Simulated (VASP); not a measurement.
A run of VASP 6.6.1 is set up as follows.

Contents of POSCAR:

```
Al3Cu2
1.0
    4.0919516368      0.0000000000      0.0000000000
   -2.0459758184      3.5437340685      0.0000000000
    0.0000000000      0.0000000000      4.9927787000
Al Cu
3 2
Direct
    0.0000000000      0.0000000000      0.0000000000
    0.3333333333      0.6666666667      0.3499253500
    0.6666666667      0.3333333333      0.6500746500
    0.3333333333      0.6666666667      0.8395121300
    0.6666666667      0.3333333333      0.1604878700
```

INCAR.step1

```
PREC     = Accurate       # precision mode
ENCUT    = 520            # plane-wave cutoff, eV
ISMEAR   = 0              # smearing method
SIGMA    = 0.01           # smearing width, eV
LREAL    = False          # projectors in reciprocal space
LASPH    = True           # aspherical terms in the spheres
NELM     = 80             # most SCF steps
NBANDS   = 24             # bands
GGA      = PE             # functional
ALGO     = Normal         # electronic algorithm
EDIFF    = 1E-4           # SCF threshold, eV
LWAVE    = True           # write WAVECAR
LCHARG   = False          # write CHGCAR
```

File INCAR.step2:

```
PREC     = Accurate       # precision mode
ENCUT    = 520            # plane-wave cutoff, eV
EDIFF    = 1E-6           # SCF threshold, eV
ISMEAR   = 0              # smearing method
SIGMA    = 0.01           # smearing width, eV
LREAL    = False          # projectors in reciprocal space
LASPH    = True           # aspherical terms in the spheres
NELM     = 80             # most SCF steps
ALGO     = Normal         # electronic algorithm
ISIF     = 2              # what is computed and relaxed
LWAVE    = False          # write WAVECAR
LCHARG   = False          # write CHGCAR
METAGGA  = R2SCAN         # meta-GGA
LMIXTAU  = True         
NBANDS   = 24             # bands
ISTART   = 1
```

File KPOINTS:

```
Automatic mesh
0
Gamma
  6 6 4
```

Potentials or basis: VASP PAW PBE potentials, release 64 (Al, Cu).

The run is started by

```bash
$ cat potpaw_PBE.64/Al/POTCAR potpaw_PBE.64/Cu/POTCAR > POTCAR
$ cp INCAR.step1 INCAR
$ mpirun -np 1 vasp_std > vasp.out
$ cp INCAR.step2 INCAR
$ mpirun -np 1 vasp_std > vasp.out
```

(1) What does it give for the pressure?

(2) Predict the band gap on the k mesh.

(3) Estimate the largest force.

Answers

(1) 0.3 GPa.

(2) zero (an odd number of electrons rules out a gap without spin polarisation).

(3) 0.062 eV/Å.

Caveat: the PAW data sets were made with another functional, which shifts forces and pressure a little.

The r2SCAN single point behind this (5 atoms in its input) took 98 s of wall time on one MPI rank of AMD EPYC 9R45 (Zen 5). The host was shared with other jobs, which can slow a run.
